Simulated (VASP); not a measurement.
A run of VASP 6.6.1:

File INCAR:

```
ALGO = Normal
EDIFF = 1E-6
ENCUT = 520
GGA = CA
ISIF = 2
ISMEAR = -1
LASPH = T
LCHARG = F
LREAL = F
LWAVE = F
NBANDS = 27
NELM = 80
PREC = Accurate
SIGMA = 0.05
```

Contents of KPOINTS:

```
k-points
0
Gamma
  10 10 10
```

File POSCAR:

```
LuBi
1.0
    0.0000000000      3.1019669897      3.1019669897
    3.1019669897      0.0000000000      3.1019669897
    3.1019669897      3.1019669897      0.0000000000
Lu Bi
1 1
Direct
    0.5000000000      0.5000000000      0.5000000000
    0.0000000000      0.0000000000      0.0000000000
```

Potentials or basis: VASP PAW PBE potentials, release 64 (Lu, Bi_d).

Command:

```console
$ cat potpaw_PBE.64/Lu/POTCAR potpaw_PBE.64/Bi_d/POTCAR > POTCAR
$ mpirun -np 1 vasp_std > vasp.out
```

Hardware: 1 thread of AMD EPYC 9R45 96-Core Processor (Zen 5) (shared host).

Question: How long does it take, and how much memory?

Answer: Wall time 39 s on 1 thread of AMD EPYC 9R45 96-Core Processor (Zen 5), on a shared host, peak memory 0.2 GiB. Counts: scf iterations 13, k points 47.
